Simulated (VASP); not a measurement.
# Li (Fm-3m) in VASP: single point with LDA

Aim: the single point of Li with LDA.

Program: VASP 6.6.1. These are calculated values, not measurements. Logs are shortened: lines on timing, memory, paths and dates and some standing lists are left out, and cuts for length are marked.

## Step 1: The cell of the first run

Symmetry: Fm-3m, No. 225, cubic system. Conventional cell: a = 4.689 Å, b = 4.689 Å, c = 4.689 Å, α = 90.00°, β = 90.00°, γ = 90.00°. Within 4.4 Å of Li (site symmetry m-3m) lie 12 Li at 3.32 Å.

This isn't the form of Li at room conditions, which is bcc.

## Step 2: Single point, LDA

File INCAR:

```
PREC = Accurate
ENCUT = 750
EDIFF = 1E-6
ISMEAR = -1
SIGMA = 0.05
LREAL = False
LASPH = True
NELM = 120
ALGO = Normal
ISIF = 2
LWAVE = False
LCHARG = True
LELF = True
LVHAR = True
NBANDS = 8
GGA_COMPAT = False
```

File KPOINTS:

```
regular mesh
0
Gamma
  11 11 11
```

File POSCAR:

```
Li
1.0
    0.0000000000      2.3445000000      2.3445000000
    2.3445000000      0.0000000000      2.3445000000
    2.3445000000      2.3445000000      0.0000000000
Li
1
Direct
    0.0000000000      0.0000000000      0.0000000000
```

Potentials or basis: VASP PAW LDA potentials, release 64 (Li_sv).

The run is started by

```console
> cat potpaw_LDA.64/Li_sv/POTCAR > POTCAR
> mpirun -np 1 vasp_std > vasp.out
```

OUTCAR:

```text
PREC = Accurate
   ENCUT = 750
   EDIFF = 1E-6
   ISMEAR = -1
   LREAL = False
   LASPH = True
   NELM = 120
   ISIF = 2

 ion  position               nearest neighbor table
   1  0.000  0.000  0.000-

  LATTYP: Found a face centered cubic cell.
 ALAT       =     4.6890000000

  Lattice vectors:

 A1 = (   0.0000000000,   2.3445000000,   2.3445000000)
 A2 = (   2.3445000000,   0.0000000000,   2.3445000000)
 A3 = (   2.3445000000,   2.3445000000,   0.0000000000)

Analysis of symmetry for initial positions (statically):
=====================================================================
 Subroutine PRICEL returns:
 Original cell was already a primitive cell.

 Routine SETGRP: Setting up the symmetry group for a
 face centered cubic supercell.

 Subroutine GETGRP returns: Found 48 space group operations
 (whereof 48 operations were pure point group operations)
 out of a pool of 48 trial point group operations.

The static configuration has the point symmetry O_h .

Analysis of symmetry for dynamics (positions and initial velocities):
=====================================================================
 Subroutine PRICEL returns:
 Original cell was already a primitive cell.

 Routine SETGRP: Setting up the symmetry group for a
 face centered cubic supercell.

 Subroutine GETGRP returns: Found 48 space group operations
 (whereof 48 operations were pure point group operations)
 out of a pool of 48 trial point group operations.

The dynamic configuration has the point symmetry O_h .

 Subroutine INISYM returns: Found 48 space group operations
 (whereof 48 operations are pure point group operations),
 and found     1 'primitive' translations

----------------------------------------------------------------------------------------

                                     Primitive cell

  volume of cell :      25.7739

  direct lattice vectors                    reciprocal lattice vectors
     0.000000000  2.344500000  2.344500000    -0.213265089  0.213265089  0.213265089
     2.344500000  0.000000000  2.344500000     0.213265089 -0.213265089  0.213265089
     2.344500000  2.344500000  0.000000000     0.213265089  0.213265089 -0.213265089

  length of vectors
     3.315623697  3.315623697  3.315623697     0.369385969  0.369385969  0.369385969

  position of ions in fractional coordinates (direct lattice)
     0.000000000  0.000000000  0.000000000

  ion indices of the primitive-cell ions
   primitive index   ion index
                 1           1

----------------------------------------------------------------------------------------

 KPOINTS: regular mesh

Automatic generation of k-mesh.
 Grid dimensions read from file:
 generate k-points for:   11   11   11

 Generating k-lattice:

  Cartesian coordinates                     Fractional coordinates (reciprocal lattice)
    -0.019387735  0.019387735  0.019387735     0.090909091  0.000000000  0.000000000
     0.019387735 -0.019387735  0.019387735     0.000000000  0.090909091  0.000000000
     0.019387735  0.019387735 -0.019387735     0.000000000  0.000000000  0.090909091

  Length of vectors
     0.033580543  0.033580543  0.033580543

  Shift w.r.t. Gamma in fractional coordinates (k-lattice)
     0.000000000  0.000000000  0.000000000

 Subroutine IBZKPT returns following result:
 ===========================================

 Found     56 irreducible k-points:

 Following reciprocal coordinates:
            Coordinates               Weight
  0.000000  0.000000  0.000000      1.000000
  0.090909  0.000000  0.000000      8.000000
  0.181818  0.000000  0.000000      8.000000
  0.272727  0.000000  0.000000      8.000000
  0.363636  0.000000  0.000000      8.000000
  0.454545  0.000000  0.000000      8.000000
[... 16 lines left out ...]
 -0.272727  0.181818  0.000000     24.000000
 -0.181818  0.181818  0.000000     12.000000
 [... further k-points ...]
   k-points           NKPTS =     56   k-points in BZ     NKDIM =     56   number of bands    NBANDS=      8
   number of dos      NEDOS =    301   number of ions     NIONS =      1
   total plane-waves  NPLWV =  27000
   dimension x,y,z NGX =    30 NGY =   30 NGZ =   30
   dimension x,y,z NGXF=    60 NGYF=   60 NGZF=   60
   ions per type =               1
   NGX,Y,Z   is equivalent  to a cutoff of  15.04, 15.04, 15.04 a.u.
   NGXF,Y,Z  is equivalent  to a cutoff of  30.08, 30.08, 30.08 a.u.
 SYSTEM =  unknown system
   PREC   = accura    normal or accurate (medium, high low for compatibility)
   ISTART =      0    job   : 0-new  1-cont  2-samecut
   ICHARG =      2    charge: 1-file 2-atom 10-const
   ISPIN  =      1    spin polarized calculation?
   LNONCOLLINEAR =      F non collinear calculations
   LSORBIT =      F    spin-orbit coupling
   LASPH  =      T    aspherical Exc in radial PAW
   ENCUT  =  750.0 eV  55.12 Ry    7.42 a.u.   7.40  7.40  7.40*2*pi/ulx,y,z
   NELM   =    120;   NELMIN=  2; NELMDL= -5     # of ELM steps
   EDIFF  = 0.1E-05   stopping-criterion for ELM
   LREAL  =      F    real-space projection
   EDIFFG = 0.1E-04   stopping-criterion for IOM
   NSW    =      0    number of steps for IOM
   IBRION =     -1    ionic relax: 0-MD 1-quasi-New 2-CG
   NFREE  =      0    steps in history (QN), initial steepest desc. (CG)
   ISIF   =      2    stress and relaxation
   ISYM   =      2    0-nonsym 1-usesym 2-fastsym
   POTIM  = 0.5000    time-step for ionic-motion
   TEBEG  =    0.0;   TEEND  =   0.0 temperature during run
   PSTRESS=    0.0 pullay stress
   NELECT =       3.0000    total number of electrons
   NUPDOWN=      -1.0000    fix difference up-down
   EMIN   =  10.00;   EMAX   =-10.00  energy-range for DOS
   EFERMI =   0.00;   METHOD = LEGACY
   ISMEAR =    -1;   SIGMA  =   0.05  broadening in eV -4-tet -1-fermi 0-gaus
   EFERMI_NEDOS =   21; number of points for ismear=-14 and -15
   IALGO  =     38    algorithm
   IMIX   =      4    mixing-type and parameters
     AMIX     =   0.40;   BMIX     =  1.00
     AMIX_MAG =   1.60;   BMIX_MAG =  1.00
  volume/ion in A,a.u.               =      25.77       173.93
  Fermi-wavevector in a.u.,A,eV,Ry     =   0.799322  1.510499  8.692972  0.638915
  Thomas-Fermi vector in A             =   1.906403
   LORBIT       =      0    0 simple, 1 ext, 2 COOP (PROOUT), +10 PAW based schemes
   GGA     = CA    functional components
   LHFCALC =     F    Hartree Fock is set to
   AEXX    =    0.0000 exact exchange contribution
   IVDW    =     0    specifies the selected vdW correction
   LEPSILON=     F    determine dielectric tensor
   LRPA    =     F    only Hartree local field effects (RPA)
 non-spin polarized calculation
  energy-cutoff  :      750.00
  volume of cell :       25.77
 maximum number of plane-waves:      1243
 NGX is ok and might be reduce to    30
   NGX = 15   NGY = 15   NGZ = 15

 number of electron       2.9999998 magnetization

 Free energy of the ion-electron system (eV)
  ---------------------------------------------------
  ext. energy  EPLUGINS =         0.00000000
  ---------------------------------------------------
  free energy    TOTEN  =        -1.97313991 eV

  energy without entropy =       -1.96777124  energy(sigma->0) =       -1.97045557

 E-fermi :   0.0453     XC(G=0):  -6.5649

 val. band max:       -0.0110396569   @ k =  -0.2727   0.2727   0.0000
 cond. band min:       0.0828696535   @ k =  -0.3636   0.1818   0.0000
 fundamental gap:      0.0939093104
 Fermi energy:         0.0453041925

 k-point     1 :       0.0000    0.0000    0.0000
  band No.  band energies     occupation
      1     -46.0563      2.00000
      2      -3.1994      2.00000
      3      11.8827      0.00000
      4      11.8827      0.00000
      5      11.8827      0.00000
      6      15.6484      0.00000
      7      15.6484      0.00000
      8      15.6484      0.00000

 k-point     2 :       0.0909    0.0000    0.0000
  band No.  band energies     occupation
      1     -46.0556      2.00000
      2      -3.0662      2.00000
      3      10.7259      0.00000
      4      11.6482      0.00000
      5      11.6482      0.00000
      6      14.9139      0.00000
      7      16.0804      0.00000
      8      16.0804      0.00000

 k-point     3 :       0.1818    0.0000    0.0000
  band No.  band energies     occupation
      1     -46.0540      2.00000
      2      -2.6679      2.00000
      3       8.4400      0.00000
      4      11.2000      0.00000
      5      11.2000      0.00000
      6      15.0275      0.00000
      7      16.5590      0.00000
      8      16.5590      0.00000

 k-point     4 :       0.2727    0.0000    0.0000
  band No.  band energies     occupation
      1     -46.0519      2.00000
      2      -2.0086      2.00000
      3       6.1277      0.00000
      4      10.8181      0.00000
      5      10.8181      0.00000
      6      15.3387      0.00000
      7      15.7434      0.00000
      8      15.7434      0.00000

 k-point     5 :       0.3636    0.0000    0.0000
  band No.  band energies     occupation
      1     -46.0500      2.00000
      2      -1.1135      2.00000
      3       4.0779      0.00000
      4      10.5843      0.00000
      5      10.5843      0.00000
      6      14.8440      0.00000
      7      14.8440      0.00000
      8      15.1661      0.00000

 k-point     6 :       0.4545    0.0000    0.0000
  band No.  band energies     occupation
      1     -46.0489      2.00000
      2      -0.1523      1.96228
      3       2.5290      0.00000
      4      10.4853      0.00000
      5      10.4853      0.00000
      6      14.3423      0.00000
      7      14.3423      0.00000
      8      14.9094      0.00000

 k-point     7 :       0.0909    0.0909    0.0000
  band No.  band energies     occupation
      1     -46.0554      2.00000
      2      -3.0218      2.00000
      3      10.9831      0.00000
      4      10.9831      0.00000
      5      11.8276      0.00000
      6      13.7789      0.00000
      7      16.8473      0.00000
      8      16.8473      0.00000

 k-point     8 :       0.1818    0.0909    0.0000
  band No.  band energies     occupation
      1     -46.0542      2.00000
      2      -2.7112      2.00000
      3       9.2560      0.00000
      4      10.3405      0.00000
      5      11.7045      0.00000
      6      13.6669      0.00000
      7      15.5358      0.00000
      8      17.5731      0.00000

 k-point     9 :       0.2727    0.0909    0.0000
  band No.  band energies     occupation
      1     -46.0523      2.00000
      2      -2.1367      2.00000
      3       6.9508      0.00000
      4       9.8962      0.00000
      5      11.2822      0.00000
      6      13.5672      0.00000
      7      15.3112      0.00000
      8      17.3839      0.00000

 k-point    10 :       0.3636    0.0909    0.0000
  band No.  band energies     occupation
      1     -46.0503      2.00000
      2      -1.3110      2.00000
      3       4.8053      0.00000
      4       9.7045      0.00000
      5      10.7209      0.00000
      6      12.9471      0.00000
      7      16.3445      0.00000
      8      16.3572      0.00000
[... 78 lines left out ...]
 k-point    18 :       0.2727    0.1818    0.0000
  band No.  band energies     occupation
      1     -46.0517      2.00000
      2      -1.9991      2.00000
      3       7.8959      0.00000
      4       9.0167      0.00000
      5      10.7167      0.00000
      6      11.9895      0.00000
      7      13.2032      0.00000
      8      19.4331      0.00000

 k-point    19 :       0.3636    0.1818    0.0000
  band No.  band energies     occupation
      1     -46.0499      2.00000
      2      -1.2496      2.00000
      3       5.7423      0.00000
      4       8.7508      0.00000
      5       9.6308      0.00000
      6      11.9303      0.00000
      7      14.4415      0.00000
      8      18.5279      0.00000

 k-point    20 :       0.4545    0.1818    0.0000
  band No.  band energies     occupation
      1     -46.0485      2.00000
      2      -0.2743      1.99665
      3       3.8115      0.00000
      4       8.6916      0.00000
      5       8.7776      0.00000
      6      11.9582      0.00000
      7      16.1567      0.00000
      8      17.5379      0.00000

 k-point    21 :      -0.4545    0.1818    0.0000
  band No.  band energies     occupation
      1     -46.0478      2.00000
      2       0.6170      0.00002
      3       2.5139      0.00000
      4       8.0189      0.00000
      5       9.0935      0.00000
      6      12.1903      0.00000
      7      16.7965      0.00000
      8      17.6970      0.00000

 k-point    22 :      -0.3636    0.1818    0.0000
  band No.  band energies     occupation
      1     -46.0482      2.00000
      2       0.0829      0.64107
      3       3.2039      0.00000
      4       7.6420      0.00000
      5       9.6763      0.00000
      6      12.6638      0.00000
      7      16.3683      0.00000
      8      17.8177      0.00000

 k-point    23 :      -0.2727    0.1818    0.0000
  band No.  band energies     occupation
      1     -46.0495      2.00000
      2      -0.9441      2.00000
      3       4.9036      0.00000
      4       7.5933      0.00000
      5      10.4661      0.00000
      6      13.4063      0.00000
      7      16.2660      0.00000
      8      16.8235      0.00000

 k-point    24 :      -0.1818    0.1818    0.0000
  band No.  band energies     occupation
      1     -46.0512      2.00000
      2      -1.7800      2.00000
      3       6.6636      0.00000
      4       8.0754      0.00000
      5      11.2915      0.00000
      6      14.4239      0.00000
      7      15.8273      0.00000
      8      16.3605      0.00000

 [... further k-points ...]

------------------------ aborting loop because EDIFF is reached ----------------------------------------

  FORCE on cell =-STRESS in cart. coord.  units (eV):
  Direction    XX          YY          ZZ          XY          YZ          ZX
  --------------------------------------------------------------------------------------
  -------------------------------------------------------------------------------------
  Total       -0.4552279     -0.4552279     -0.4552279      0.0000000     -0.0000000      0.0000000
  in kB      -28.2981929    -28.2981929    -28.2981929      0.0000000     -0.0000000      0.0000000
  external PRESSURE =     -28.2981929 kB  Pullay stress =       0.0000000 kB

 VOLUME and BASIS-vectors are now :
 -----------------------------------------------------------------------------
  energy-cutoff  :      750.00
  volume of cell :       25.77
      direct lattice vectors                 reciprocal lattice vectors
     0.000000000  2.344500000  2.344500000    -0.213265089  0.213265089  0.213265089
     2.344500000  0.000000000  2.344500000     0.213265089 -0.213265089  0.213265089
     2.344500000  2.344500000  0.000000000     0.213265089  0.213265089 -0.213265089

 POSITION                                       TOTAL-FORCE (eV/Angst)
 -----------------------------------------------------------------------------------
      0.00000      0.00000      0.00000         0.000000     -0.000000     -0.000000
 -----------------------------------------------------------------------------------
    total drift:                               -0.000000     -0.000000     -0.000000

  FREE ENERGIE OF THE ION-ELECTRON SYSTEM (eV)
  ---------------------------------------------------
  free  energy   TOTEN  =        -1.9731399083 eV

  energy  without entropy=       -1.9677712363  energy(sigma->0) =       -1.97045557
```

Run time: 12 s. Hardware: 1 thread of AMD EPYC 7R13 (Zen 3), shared host; peak memory 0.11 GiB.

What came out:

```
Free energy            : -1.9731 eV
Pressure               : -2.8 GPa
Band gap on the k mesh : zero (an odd number of electrons rules out a gap without spin polarisation)
```

The gap in the log of VASP goes by the Fermi energy; the results here count the filled bands.